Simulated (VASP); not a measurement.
# Tl2HO3 (P1) in VASP: notebook, part 2 of 2

VASP 6.6.1. Earlier steps stand in the parts before.

**3. Single point, PBE**

The input, INCAR:

```
SYSTEM = Tl2HO3
PREC = Accurate ; ENCUT = 520
EDIFF = 1E-7 ; ISMEAR = -1
SIGMA = 0.05 ; LREAL = .FALSE.
LASPH = .TRUE. ; NELM = 100
ALGO = Normal ; ISIF = 2
LWAVE = .FALSE. ; LCHARG = .TRUE.
GGA = PE ; LELF = .TRUE.
LVHAR = .TRUE. ; NBANDS = 57
```

The input, KPOINTS:

```
regular mesh
0
G
  3 3 3
  0 0 0
```

The input, POSCAR:

```
Tl2HO3
1.0
   -0.0033170000      5.1972500000      0.0014090000
    6.0605640000     -2.6024950000     -0.0051690000
   -2.2020450000      2.5983650000     -6.1542920000
Tl O H
4 6 2
Direct
    0.0626486678      0.8203696130      0.6911215427
    0.9378790863      0.1779309951      0.3113802118
    0.3625948277      0.4740411571      0.7388618508
    0.6390649413      0.5352123589      0.2576005379
    0.3623880635      0.1937933303      0.9912948373
    0.1732783844      0.8216383692      0.0029332538
    0.6311301381      0.7957152906      0.0005903539
    0.8461021557      0.1975465347      0.9849630209
    0.6388634711      0.9937099800      0.6779629032
    0.3539790824      1.0019443192      0.3355742149
    0.6085753651      0.1321721337      0.9387791942
    0.2771287977      0.9113069340      0.1505685673
```

Potentials or basis: VASP PAW PBE potentials, release 64 (Tl_d, O, H).

Run with:

```console
$ cat potpaw_PBE.64/Tl_d/POTCAR potpaw_PBE.64/O/POTCAR potpaw_PBE.64/H/POTCAR > POTCAR
$ mpirun -np 1 vasp_std > vasp.out
```

OUTCAR:

```text
SYSTEM = Tl2HO3
   PREC = Accurate
   ENCUT = 520
   EDIFF = 1E-7
   ISMEAR = -1
   LREAL = .FALSE.
   LASPH = .TRUE.
   NELM = 100
   ISIF = 2
   GGA = PE

 ion  position               nearest neighbor table
   1  0.063  0.820  0.691-   6 2.46   7 2.49   9 2.73   8 2.79   5 2.80  10 2.89   9 2.90   3 3.41
                             3 3.43   4 3.80   4 3.81   2 3.85   3 3.87   2 3.90
   2  0.938  0.178  0.311-   5 2.51   8 2.58  10 2.76   6 2.76   7 2.88  10 2.91   9 2.97   4 3.46
                             4 3.49   3 3.76   4 3.79   3 3.83   1 3.85   1 3.90
   3  0.363  0.474  0.739-   7 2.45   6 2.53   8 2.99   4 3.29   1 3.41   1 3.43   2 3.76   2 3.83
                             1 3.87
   4  0.639  0.535  0.258-   5 2.54   8 2.54   7 3.00   3 3.29   2 3.46   2 3.49   2 3.79   1 3.80
                             1 3.81
   5  0.362  0.194  0.991-  11 1.37   2 2.51   4 2.54   1 2.80
   6  0.173  0.822  0.003-  12 1.16   1 2.46   3 2.53   2 2.76
   7  0.631  0.796  0.001-   3 2.45   1 2.49   2 2.88   4 3.00
   8  0.846  0.198  0.985-  11 1.25   4 2.54   2 2.58   1 2.79   3 2.99
   9  0.639  0.994  0.678-   1 2.73   1 2.90   2 2.97
  10  0.354  0.002  0.336-  12 1.32   2 2.76   1 2.89   2 2.91
  11  0.609  0.132  0.939-   8 1.25   5 1.37
  12  0.277  0.911  0.151-   6 1.16  10 1.32

  LATTYP: Found a triclinic cell.
 ALAT       =     6.5957139827
 B/A-ratio  =     1.5612886563
 C/A-ratio  =     0.7879740181
 COS(alpha) =     0.0007005198
 COS(beta)  =     0.3951602158
 COS(gamma) =     0.7366389255

  Lattice vectors:

 A1 = (   6.0605640000,  -2.6024950000,  -0.0051690000)
 A2 = (   8.2592920000,  -0.0036100000,   6.1505320000)
 A3 = (   0.0033170000,  -5.1972500000,  -0.0014090000)

Analysis of symmetry for initial positions (statically):
=====================================================================
 Subroutine PRICEL returns:
 Original cell was already a primitive cell.

 Routine SETGRP: Setting up the symmetry group for a
[... 158 lines left out ...]
   LEPSILON=     F    determine dielectric tensor
   LRPA    =     F    only Hartree local field effects (RPA)
 non-spin polarized calculation
  energy-cutoff  :      520.00
  volume of cell :      193.87
 maximum number of plane-waves:      5243
 NGX is ok and might be reduce to    40
   NGX = 19   NGY = 25   NGZ = 27

 number of electron      89.9999999 magnetization

 Free energy of the ion-electron system (eV)
  ---------------------------------------------------
  ext. energy  EPLUGINS =         0.00000000
  ---------------------------------------------------
  free energy    TOTEN  =       -44.07211010 eV

  energy without entropy =      -43.97093002  energy(sigma->0) =      -44.02152006

 E-fermi :   2.5687     XC(G=0):  -9.6740

 val. band max:        2.5625852136   @ k =   0.3333   0.3333   0.3333
 cond. band min:       2.5783367528   @ k =  -0.3333   0.3333  -0.0000
 fundamental gap:      0.0157515392
 Fermi energy:         2.5686654659

 k-point     1 :       0.0000    0.0000    0.0000
  band No.  band energies     occupation
      1     -15.5368      2.00000
      2     -14.7184      2.00000
      3     -13.7923      2.00000
      4     -13.2616      2.00000
      5     -13.2155      2.00000
      6     -13.0626      2.00000
[... 829 lines left out ...]
     56       9.5654      0.00000
     57       9.8127      0.00000

------------------------ aborting loop because EDIFF is reached ----------------------------------------

  FORCE on cell =-STRESS in cart. coord.  units (eV):
  Direction    XX          YY          ZZ          XY          YZ          ZX
  --------------------------------------------------------------------------------------
  -------------------------------------------------------------------------------------
  Total       -3.9038332     -4.3409734     -8.4042832     -1.3072255     -0.3519391      0.5246341
  in kB      -32.2620572    -35.8746716    -69.4546749    -10.8031725     -2.9084954      4.3356809
  external PRESSURE =     -45.8638012 kB  Pullay stress =       0.0000000 kB

 VOLUME and BASIS-vectors are now :
 -----------------------------------------------------------------------------
  energy-cutoff  :      520.00
  volume of cell :      193.87
      direct lattice vectors                 reciprocal lattice vectors
    -0.003317000  5.197250000  0.001409000     0.082684149  0.192448211  0.051667435
     6.060564000 -2.602495000 -0.005169000     0.165002923  0.000121300 -0.058987887
    -2.202045000  2.598365000 -6.154292000    -0.000119656  0.000043958 -0.162426855

 POSITION                                       TOTAL-FORCE (eV/Angst)
 -----------------------------------------------------------------------------------
      3.44981     -0.01362     -4.25752         1.286425     -0.039368     -0.495234
      0.38958      5.22041     -1.91592        -0.816114     -0.549805      0.450218
      1.24475      2.57064     -4.54911        -0.512604      0.041875     -0.867655
      2.67432      2.59783     -1.58721         0.484153     -0.044360      0.800977
     -1.00958      3.95482     -6.10121         0.477928      0.265680      0.036580
      4.97256     -1.23012     -0.02205        -0.853307     -0.244511     -0.478752
      4.81909      1.21083     -0.00686        -0.695014      0.748679      0.276101
     -0.97450      6.44258     -6.06158         0.366441     -0.835039      0.144839
      4.52742      2.49580     -4.17662        -0.153125     -0.402353      1.227686
     -0.72834      2.70660     -2.06473        -0.006248     -0.014755     -0.195896
     -1.26821      5.25823     -5.77735         0.617205      0.965182     -0.699904
      5.19056     -0.54013     -0.93096        -0.195737      0.108775     -0.198960
 -----------------------------------------------------------------------------------
    total drift:                                0.000251     -0.000077     -0.000681

  FREE ENERGIE OF THE ION-ELECTRON SYSTEM (eV)
  ---------------------------------------------------
  free  energy   TOTEN  =       -44.0721100957 eV

  energy  without entropy=      -43.9709300170  energy(sigma->0) =      -44.02152006
```

OSZICAR:

```text
N       E                     dE             d eps       ncg     rms          rms(c)
DAV:   1     0.604444193619E+03    0.60444E+03   -0.48451E+04  1604   0.150E+03
DAV:   2    -0.103045411601E+02   -0.61475E+03   -0.59097E+03  1833   0.355E+02
DAV:   3    -0.535159013352E+02   -0.43211E+02   -0.42307E+02  1814   0.837E+01
[... 14 lines left out ...]
DAV:  18    -0.440721006262E+02   -0.34499E-04   -0.94427E-05  1684   0.303E-02    0.153E-02
DAV:  19    -0.440721087434E+02   -0.81172E-05   -0.28155E-05  1705   0.183E-02    0.768E-03
DAV:  20    -0.440721097716E+02   -0.10282E-05   -0.44934E-06  1767   0.674E-03    0.260E-03
DAV:  21    -0.440721100721E+02   -0.30051E-06   -0.80249E-07  1496   0.320E-03    0.114E-03
DAV:  22    -0.440721100957E+02   -0.23581E-07   -0.79388E-08  1028   0.118E-03
   1 F= -.44072110E+02 E0= -.44021520E+02  d E =-.101180E+00
```

Wall time 5.5 min (1 thread of Intel Xeon Platinum 8375C at 2.90GHz (Ice Lake), shared host); peak memory 0.38 GiB.

What came out:

```
Free energy            : -44.0721 eV
Pressure               : -4.6 GPa
Largest force          : 1.379 eV/Å
Band gap on the k mesh : zero (band 45 reaches 2.64 eV, above the bottom of band 46 at 2.51 eV)
```

Forces on the atoms (eV/Å):
```
Tl   1.286 -0.039 -0.495
Tl  -0.816 -0.550  0.450
Tl  -0.513  0.042 -0.868
Tl   0.484 -0.044  0.801
O    0.478  0.266  0.037
O   -0.853 -0.245 -0.479
O   -0.695  0.749  0.276
O    0.366 -0.835  0.145
O   -0.153 -0.402  1.228
O   -0.006 -0.015 -0.196
H    0.617  0.965 -0.700
H   -0.196  0.109 -0.199
```

Caveat: the k points lie up to 0.45 Å⁻¹ apart; spin-orbit coupling is left out, which moves the levels of the heavy elements; forces of over 1 eV/Å act on the atoms, so gaps and moduli don't describe the material at rest.

**4. Single point, PBE**

The input, INCAR:

```
ALGO = Normal
EDIFF = 1E-6
ENCUT = 520
GGA = PE
ISIF = 2
ISMEAR = -1
LASPH = T
LCHARG = F
LREAL = F
LWAVE = F
NBANDS = 57
NELM = 100
PREC = Accurate
SIGMA = 0.05
```

The input, KPOINTS:

```
k-points
0
Gamma
  3 3 3
```

The input, POSCAR:

```
Tl2HO3
1.0
   -0.0033170000      5.1972500000      0.0014090000
    6.0605640000     -2.6024950000     -0.0051690000
   -2.2020450000      2.5983650000     -6.1542920000
Tl O H
4 6 2
Direct
    0.0641421322      0.8209255339      0.6913350898
    0.9383573958      0.1764353478      0.3111045351
    0.3624759118      0.4749761235      0.7385375242
    0.6408946790      0.5368933927      0.2570891694
    0.3520495603      0.1957789942      0.9901693089
    0.1615899708      0.8207424410     -0.0039172235
    0.6452097164      0.7860520666     -0.0052516199
    0.8627914773      0.1993349089      0.9786208245
    0.6268532971      0.9837896230      0.6679843965
    0.3573516375      1.0034465305      0.3490240134
    0.6726460389      0.1862362746      1.0035719954
    0.2870081535      0.9684932319      0.2390705954
```

Run with:

```console
$ cat potpaw_PBE.64/Tl_d/POTCAR potpaw_PBE.64/O/POTCAR potpaw_PBE.64/H/POTCAR > POTCAR
$ mpirun -np 1 vasp_std > vasp.out
```

Wall time 5 min (1 thread of Intel Xeon Platinum 8375C at 2.90GHz (Ice Lake), shared host); peak memory 0.38 GiB.

The run converged. Its results:

| Item | Value |
| --- | --- |
| Free energy | -44.2157 eV |
| Pressure | -0.6 GPa |
| Largest force | 8.280 eV/Å |
| Band gap on the k mesh | zero (band 45 reaches 2.57 eV, above the bottom of band 46 at 2.47 eV) |

Forces on the atoms (eV/Å):
```
Tl   1.214  0.123 -0.802
Tl  -0.663 -0.641  0.522
Tl  -0.337  0.029 -1.048
Tl   1.088 -0.254  0.437
O    0.062  0.308 -0.278
O   -0.432 -0.422  0.188
O   -0.756  0.495  0.561
O    1.655  4.767  0.080
O   -0.106 -0.665  0.863
O   -0.083  4.794 -6.750
H   -1.481 -4.454  0.355
H   -0.161 -4.080  5.872
```

Stress tensor (GPa, compression positive):
```
-3.39 -0.50 -0.56
-0.50  4.63 -3.43
-0.56 -3.43 -3.10
```

Levels at points of the mesh, in eV from the Fermi level:
```tsv
k point	band 41	band 42	band 43	band 44	band 45	band 46	band 47	band 48	band 49	band 50
(0.00, 0.00, 0.00)	-0.66	-0.58	-0.40	-0.24	-0.09	0.00	0.39	0.55	2.51	3.36
```

Caveat: the k points lie up to 0.45 Å⁻¹ apart; spin-orbit coupling is left out, which moves the levels of the heavy elements; forces of over 1 eV/Å act on the atoms, so gaps and moduli don't describe the material at rest.
